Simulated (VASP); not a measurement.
# TiC in VASP: a series of runs

The runs below take TiC through single point, with PBEsol.

Program: VASP 6.6.1. These are calculated values, not measurements. Logs are shortened: lines on timing, memory, paths and dates and some standing lists are left out, and cuts for length are marked.

## Step 1: The cell of the first run

The typed cell holds 4 atoms: a = 3.036 Å, b = 3.036 Å, c = 4.293 Å, α = 90.00°, β = 90.00°, γ = 90.00°.

## Step 2: Single point, PBEsol

INCAR reads:

```
ALGO = Normal
EDIFF = 1E-6
ENCUT = 600
GGA = PS
GGA_COMPAT = False
ISIF = 2
ISMEAR = 0
LASPH = True
LCHARG = True
LELF = True
LREAL = False
LVHAR = True
LWAVE = False
NBANDS = 24
NELM = 120
PREC = Accurate
SIGMA = 0.15
```

KPOINTS reads:

```
k-points
0
Gamma
  12 12 8
```

POSCAR reads:

```
TiC
1.0
    0.0000000515     -2.1467785930     -2.1467775389
    0.0000003429      2.1467774170     -2.1467763629
    4.2925702490      0.0000002913     -0.0000003944
Ti C
2 2
Direct
    0.4999997181      0.5000010283      0.5000005638
    0.0000002819     -0.0000010283     -0.0000005638
    0.5000019055      0.5000011468     -0.0000002695
   -0.0000019055     -0.0000011468      0.5000002695
```

Potentials or basis: VASP PAW PBE potentials, release 64 (Ti_sv, C).

Started as:

```console
$ cat potpaw_PBE.64/Ti_sv/POTCAR potpaw_PBE.64/C/POTCAR > POTCAR
$ mpirun -np 1 vasp_std > vasp.out
```

OUTCAR:

```text
EDIFF = 1E-6
   ENCUT = 600
   GGA = PS
   ISIF = 2
   ISMEAR = 0
   LASPH = True
   LREAL = False
   NELM = 120
   PREC = Accurate

 ion  position               nearest neighbor table
   1  0.500  0.500  0.500-   3 2.15   3 2.15   4 2.15   4 2.15   4 2.15   4 2.15
   2  0.000  1.000  1.000-   4 2.15   4 2.15   3 2.15   3 2.15   3 2.15   3 2.15
   3  0.500  0.500  1.000-   1 2.15   1 2.15   2 2.15   2 2.15   2 2.15   2 2.15
   4  1.000  1.000  0.500-   2 2.15   2 2.15   1 2.15   1 2.15   1 2.15   1 2.15

  LATTYP: Found a simple tetragonal cell.
 ALAT       =     3.0360026563
 C/A-ratio  =     1.4138888318

  Lattice vectors:

 A1 = (   0.0000000515,  -2.1467785930,  -2.1467775389)
 A2 = (   0.0000003429,   2.1467774170,  -2.1467763629)
 A3 = (   4.2925702490,   0.0000002913,  -0.0000003944)

Analysis of symmetry for initial positions (statically):
=====================================================================
 Subroutine PRICEL returns following result:

  LATTYP: Found a body centered tetragonal cell.
 ALAT       =     3.0360009932
 C/A-ratio  =     1.4138896063

  Lattice vectors:

 A1 = (  -2.1462901620,  -0.0000051831,   2.1467803528)
 A2 = (  -2.1462800870,   0.0000048918,  -2.1467799584)
 A3 = (   2.1462898191,  -2.1467722339,  -0.0000039899)

   2 primitive cells build up your supercell.

 Routine SETGRP: Setting up the symmetry group for a
 simple tetragonal supercell.

 Subroutine GETGRP returns: Found 16 space group operations
 (whereof 16 operations were pure point group operations)
 out of a pool of 16 trial point group operations.

The static configuration has the point symmetry D_4h.

Analysis of symmetry for dynamics (positions and initial velocities):
=====================================================================
 Subroutine PRICEL returns following result:

  LATTYP: Found a body centered tetragonal cell.
 ALAT       =     3.0360009932
 C/A-ratio  =     1.4138896063

  Lattice vectors:

 A1 = (  -2.1462901620,  -0.0000051831,   2.1467803528)
 A2 = (  -2.1462800870,   0.0000048918,  -2.1467799584)
 A3 = (   2.1462898191,  -2.1467722339,  -0.0000039899)

   2 primitive cells build up your supercell.

 Routine SETGRP: Setting up the symmetry group for a
 simple tetragonal supercell.

 Subroutine GETGRP returns: Found 16 space group operations
 (whereof 16 operations were pure point group operations)
 out of a pool of 16 trial point group operations.

The dynamic configuration has the point symmetry D_4h.

 Subroutine INISYM returns: Found 16 space group operations
 (whereof 16 operations are pure point group operations),
 and found     2 'primitive' translations

----------------------------------------------------------------------------------------

                                     Primitive cell

  volume of cell :      19.7829

  direct lattice vectors                    reciprocal lattice vectors
    -2.146290162 -0.000005183  2.146780353    -0.232960623 -0.232908706  0.232905848
    -2.146280087  0.000004892 -2.146779958    -0.232960666 -0.232907883 -0.232908035
     2.146289819 -2.146772234 -0.000003990     0.000000032 -0.465815570 -0.000001093

  length of vectors
     3.035659293  3.035651891  3.035653309     0.403438039  0.403438851  0.465815570

  position of ions in fractional coordinates (direct lattice)
     0.000001592  0.000000846  0.000001310
     0.500002307  0.500003866  0.000003379

  ion indices of the primitive-cell ions
   primitive index   ion index
                 1           1
                 2           3

----------------------------------------------------------------------------------------

 KPOINTS: k-points

Automatic generation of k-mesh.
 Grid dimensions read from file:
 generate k-points for:   12   12    8

 Generating k-lattice:

  Cartesian coordinates                     Fractional coordinates (reciprocal lattice)
    -0.000000000 -0.019408926 -0.019408935     0.083333333  0.000000000  0.000000000
    -0.000000003  0.019408937 -0.019408946     0.000000000  0.083333333 -0.000000000
     0.029120083 -0.000000002  0.000000003     0.000000000 -0.000000000  0.125000000

  Length of vectors
     0.027448373  0.027448388  0.029120083

  Shift w.r.t. Gamma in fractional coordinates (k-lattice)
     0.000000000  0.000000000  0.000000000

 Subroutine IBZKPT returns following result:
 ===========================================

 Found    140 irreducible k-points:

 Following reciprocal coordinates:
            Coordinates               Weight
  0.000000  0.000000  0.000000      1.000000
  0.083333  0.000000  0.000000      4.000000
  0.166667  0.000000 -0.000000      4.000000
  0.250000  0.000000 -0.000000      4.000000
  0.333333  0.000000  0.000000      4.000000
  0.416667  0.000000  0.000000      4.000000
[... 16 lines left out ...]
  0.333333  0.333333  0.000000      4.000000
  0.416667  0.333333  0.000000      8.000000
 [... further k-points ...]
   k-points           NKPTS =    140   k-points in BZ     NKDIM =    140   number of bands    NBANDS=     24
   number of dos      NEDOS =    301   number of ions     NIONS =      4
   total plane-waves  NPLWV =  20736
   dimension x,y,z NGX =    24 NGY =   24 NGZ =   36
   dimension x,y,z NGXF=    48 NGYF=   48 NGZF=   72
   ions per type =               2   2
   NGX,Y,Z   is equivalent  to a cutoff of  13.14, 13.14, 13.94 a.u.
   NGXF,Y,Z  is equivalent  to a cutoff of  26.28, 26.28, 27.88 a.u.
 SYSTEM =  unknown system
   PREC   = accura    normal or accurate (medium, high low for compatibility)
   ISTART =      0    job   : 0-new  1-cont  2-samecut
   ICHARG =      2    charge: 1-file 2-atom 10-const
   ISPIN  =      1    spin polarized calculation?
   LNONCOLLINEAR =      F non collinear calculations
   LSORBIT =      F    spin-orbit coupling
   LASPH  =      T    aspherical Exc in radial PAW
   ENCUT  =  600.0 eV  44.10 Ry    6.64 a.u.   6.06  6.06  8.57*2*pi/ulx,y,z
   NELM   =    120;   NELMIN=  2; NELMDL= -5     # of ELM steps
   EDIFF  = 0.1E-05   stopping-criterion for ELM
   LREAL  =      F    real-space projection
   EDIFFG = 0.1E-04   stopping-criterion for IOM
   NSW    =      0    number of steps for IOM
   IBRION =     -1    ionic relax: 0-MD 1-quasi-New 2-CG
   NFREE  =      0    steps in history (QN), initial steepest desc. (CG)
   ISIF   =      2    stress and relaxation
   ISYM   =      2    0-nonsym 1-usesym 2-fastsym
   POTIM  = 0.5000    time-step for ionic-motion
   TEBEG  =    0.0;   TEEND  =   0.0 temperature during run
   PSTRESS=    0.0 pullay stress
   NELECT =      32.0000    total number of electrons
   NUPDOWN=      -1.0000    fix difference up-down
   EMIN   =  10.00;   EMAX   =-10.00  energy-range for DOS
   EFERMI =   0.00;   METHOD = LEGACY
   ISMEAR =     0;   SIGMA  =   0.15  broadening in eV -4-tet -1-fermi 0-gaus
   EFERMI_NEDOS =   21; number of points for ismear=-14 and -15
   IALGO  =     38    algorithm
   IMIX   =      4    mixing-type and parameters
     AMIX     =   0.40;   BMIX     =  1.00
     AMIX_MAG =   1.60;   BMIX_MAG =  1.00
  volume/ion in A,a.u.               =       9.89        66.75
  Fermi-wavevector in a.u.,A,eV,Ry     =   1.525285  2.882371 31.653877  2.326494
  Thomas-Fermi vector in A             =   2.633476
   LORBIT       =      0    0 simple, 1 ext, 2 COOP (PROOUT), +10 PAW based schemes
   GGA     = PS    functional components
   LHFCALC =     F    Hartree Fock is set to
   AEXX    =    0.0000 exact exchange contribution
   IVDW    =     0    specifies the selected vdW correction
   LEPSILON=     F    determine dielectric tensor
   LRPA    =     F    only Hartree local field effects (RPA)
 non-spin polarized calculation
 Gauss-broadening in eV      SIGMA  =   0.15
  energy-cutoff  :      600.00
  volume of cell :       39.57
 maximum number of plane-waves:      1368
   NGX = 13   NGY = 13   NGZ = 17

 number of electron      32.0000007 magnetization

 Free energy of the ion-electron system (eV)
  ---------------------------------------------------
  ext. energy  EPLUGINS =         0.00000000
  ---------------------------------------------------
  free energy    TOTEN  =       -39.60918047 eV

  energy without entropy =      -39.60340534  energy(sigma->0) =      -39.60629290

 E-fermi :   9.6333     XC(G=0): -12.9984

 val. band max:        9.6316964705   @ k =   0.4167   0.3333   0.0000
 cond. band min:       9.6977682235   @ k =   0.0833   0.0000   0.1250
 fundamental gap:      0.0660717530
 Fermi energy:         9.6333071578

 k-point     1 :       0.0000    0.0000    0.0000
  band No.  band energies     occupation
      1     -46.6363      2.00000
      2     -46.5237      2.00000
      3     -23.2385      2.00000
      4     -22.9381      2.00000
      5     -22.9381      2.00000
      6     -22.7492      2.00000
[... 16 lines left out ...]
     23      12.4498      0.00000
     24      13.2722      0.00000

 k-point     2 :       0.0833    0.0000    0.0000
  band No.  band energies     occupation
      1     -46.6325      2.00000
      2     -46.5238      2.00000
      3     -23.2284      2.00000
      4     -22.9553      2.00000
      5     -22.9323      2.00000
      6     -22.7733      2.00000
[... 16 lines left out ...]
     23      12.9508      0.00000
     24      13.2265      0.00000

 k-point     3 :       0.1667    0.0000   -0.0000
  band No.  band energies     occupation
      1     -46.6218      2.00000
      2     -46.5242      2.00000
      3     -23.1991      2.00000
      4     -23.0012      2.00000
      5     -22.9156      2.00000
      6     -22.8394      2.00000
[... 16 lines left out ...]
     23      13.4344      0.00000
     24      14.0252      0.00000
[... 514 lines left out ...]
 k-point    23 :       0.3333    0.3333    0.0000
  band No.  band energies     occupation
      1     -46.5521      2.00000
      2     -46.5237      2.00000
      3     -23.1651      2.00000
      4     -23.1265      2.00000
      5     -23.0130      2.00000
      6     -22.9445      2.00000
[... 16 lines left out ...]
     23      13.6518      0.00000
     24      14.3009      0.00000

 k-point    24 :       0.4167    0.3333    0.0000
  band No.  band energies     occupation
      1     -46.5401      2.00000
      2     -46.5254      2.00000
      3     -23.1933      2.00000
      4     -23.1737      2.00000
      5     -22.9780      2.00000
      6     -22.9364      2.00000
[... 16 lines left out ...]
     23      13.6018      0.00000
     24      13.8330      0.00000

 [... further k-points ...]

------------------------ aborting loop because EDIFF is reached ----------------------------------------

  FORCE on cell =-STRESS in cart. coord.  units (eV):
  Direction    XX          YY          ZZ          XY          YZ          ZX
  --------------------------------------------------------------------------------------
  -------------------------------------------------------------------------------------
  Total        0.0371857      0.0373045      0.0373045      0.0000000      0.0000000     -0.0000000
  in kB        1.5057914      1.5106045      1.5106030      0.0000002      0.0000008     -0.0000003
  external PRESSURE =       1.5089997 kB  Pullay stress =       0.0000000 kB

 VOLUME and BASIS-vectors are now :
 -----------------------------------------------------------------------------
  energy-cutoff  :      600.00
  volume of cell :       39.57
      direct lattice vectors                 reciprocal lattice vectors
     0.000000051 -2.146778593 -2.146777539    -0.000000006 -0.232907111 -0.232907225
     0.000000343  2.146777417 -2.146776363    -0.000000037  0.232907239 -0.232907353
     4.292570249  0.000000291 -0.000000394     0.232960660 -0.000000016  0.000000021

 POSITION                                       TOTAL-FORCE (eV/Angst)
 -----------------------------------------------------------------------------------
      2.14629      0.00000     -2.14678         0.000000     -0.000000     -0.000000
      4.29257      2.14677     -2.14678         0.000000      0.000000     -0.000000
      4.29257     -0.00000     -2.14678         0.000000     -0.000000      0.000000
      2.14629      0.00000     -4.29355         0.000000      0.000000      0.000000
 -----------------------------------------------------------------------------------
    total drift:                                0.000000     -0.000000     -0.000000

  FREE ENERGIE OF THE ION-ELECTRON SYSTEM (eV)
  ---------------------------------------------------
  free  energy   TOTEN  =       -39.6091804669 eV

  energy  without entropy=      -39.6034053351  energy(sigma->0) =      -39.60629290
```

It took 2.6 min on 1 thread of Oxide Virtual Turin-like, shared host; peak memory 0.23 GiB.

What came out:

| Quantity | Value |
| --- | --- |
| Free energy | -39.6092 eV |
| Pressure | 0.2 GPa |
| Band gap on the k mesh | zero (bands 16 and 17 overlap by 1.09 eV) |

Caveat: the PAW data sets were made with another functional, which shifts forces and pressure a little.

## Step 3: Single point, PBEsol

INCAR reads:

```
SYSTEM = TiC
  PREC = Accurate
  ENCUT = 600
  EDIFF = 1E-6
  ISMEAR = 0
  SIGMA = 0.15
  LREAL = .False.
  LASPH = .True.
  NELM = 120
  ALGO = Normal
  ISIF = 2
  LWAVE = .False.
  LCHARG = .False.
  GGA = PS
  NBANDS = 24
  GGA_COMPAT = .False.
```

KPOINTS reads:

```
Automatic mesh
0
Gamma
  12 12 8
  0 0 0
```

POSCAR reads:

```
TiC
1.0
    0.0000000000     -2.1466854677     -2.1466854677
    0.0000000000      2.1466854677     -2.1466854677
    4.2933709355      0.0000000000      0.0000000000
Ti C
2 2
Direct
    0.5007780673      0.4958107738      0.4993720553
   -0.0007780673      0.0041892262      0.0006279447
    0.5227012206      0.4954520671      0.0004835650
   -0.0227012206      0.0045479329      0.4995164350
```

Potentials or basis: VASP PAW PBE potentials, release 64 (Ti_sv, C).

Started as:

```console
$ cat potpaw_PBE.64/Ti_sv/POTCAR potpaw_PBE.64/C/POTCAR > POTCAR
$ mpirun -np 1 vasp_std > vasp.out
```

Wall time 7.3 min (1 thread of Oxide Virtual Turin-like, shared host); peak memory 0.59 GiB.

It converged, with:

```yaml
Free_energy: -39.5423 eV
Pressure: 0.9 GPa
Largest_force: 0.907 eV/Å
Band_gap_on_the_k_mesh: zero (bands 16 and 17 overlap by 1.09 eV)
```

Forces in eV/Å, atoms in the order of the input:
```
Ti   0.066  0.314 -0.029
Ti  -0.066 -0.314  0.029
C   -0.035  0.770  0.478
C    0.035 -0.770 -0.478
```

Stress tensor (GPa, compression positive):
```
 0.48  0.00 -0.02
 0.00  1.86 -0.57
-0.02 -0.57  0.31
```

Levels at points of the mesh, in eV from the Fermi level:
```csv
k point,band 12,band 13,band 14,band 15,band 16,band 17,band 18,band 19,band 20,band 21
"(0.00, 0.00, 0.00)",-1.86,-0.22,-0.13,0.67,0.68,0.87,1.54,1.74,1.81,1.85
"(0.50, 0.00, 0.00)",-4.37,-3.10,-2.72,-2.57,-2.49,2.15,2.24,3.25,3.31,3.91
"(0.00, 0.50, 0.00)",-4.42,-2.83,-2.79,-2.62,-2.62,2.13,2.26,3.24,3.27,4.13
"(0.50, 0.50, 0.00)",-3.45,-1.86,-1.81,-0.01,0.00,0.05,0.10,2.82,2.83,3.65
"(0.00, 0.00, 0.50)",-3.48,-0.99,-0.98,-0.47,-0.46,-0.13,-0.13,2.26,2.27,3.91
"(0.50, 0.00, 0.50)",-5.98,-3.00,-3.00,-3.00,-2.99,3.01,3.01,3.02,3.02,4.26
"(0.00, 0.50, 0.50)",-6.00,-2.98,-2.98,-2.96,-2.96,3.01,3.01,3.02,3.02,4.25
"(0.50, 0.50, 0.50)",-3.28,-3.21,-3.21,-2.70,-2.70,2.84,2.85,2.88,2.88,3.65
```

Caveat: the PAW data sets were made with another functional, which shifts forces and pressure a little.

The gap in the log of VASP goes by the Fermi energy; the results here count the filled bands.